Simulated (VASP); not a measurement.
Input of a VASP 6.6.1 run:

Contents of INCAR:

```
SYSTEM = Bi2H3
PREC = Accurate ; ENCUT = 520
EDIFF = 1E-7 ; ISMEAR = 0
SIGMA = 0.1 ; LREAL = .FALSE.
LASPH = .TRUE. ; NELM = 100
ALGO = Normal ; ISIF = 2
LWAVE = .FALSE. ; LCHARG = .FALSE.
GGA = PE ; NBANDS = 24
```

The input KPOINTS:

```
Automatic mesh
0
G
  12 12 6
  0 0 0
```

The input POSCAR:

```
Bi2H3
1.0
    3.7974319164      0.0000000000      0.0000000000
   -1.8987159582      3.2886725088      0.0000000000
    0.0000000000      0.0000000000      6.1008806170
Bi H
2 3
Direct
    0.3333333333      0.6666666667      0.2254096823
    0.6666666667      0.3333333333      0.7745903177
    0.0000000000      0.0000000000      0.0000000000
    0.3333333333      0.6666666667      0.6489556743
    0.6666666667      0.3333333333      0.3510443257
```

Potentials or basis: VASP PAW PBE potentials, release 64 (Bi_d, H).

The run is started by

```bash
$ cat potpaw_PBE.64/Bi_d/POTCAR potpaw_PBE.64/H/POTCAR > POTCAR
$ mpirun -np 1 vasp_std > vasp.out
```

(1) Predict the pressure.

(2) Estimate the band gap on the k mesh.

(3) What does it give for the largest force?

Results:

(1) -0.1 GPa.

(2) zero (an odd number of electrons rules out a gap without spin polarisation).

(3) 0.006 eV/Å.

Caveat: spin-orbit coupling is left out, which moves the levels of the heavy elements; an odd number of electrons without spin polarisation forces a metal; a magnetic or distorted state may lie lower.

The PBE single point behind this (5 atoms in its input) took 4.8 min of wall time on one MPI rank of Intel Xeon Platinum 8175M (Skylake/Cascade Lake). The host was shared with other jobs.
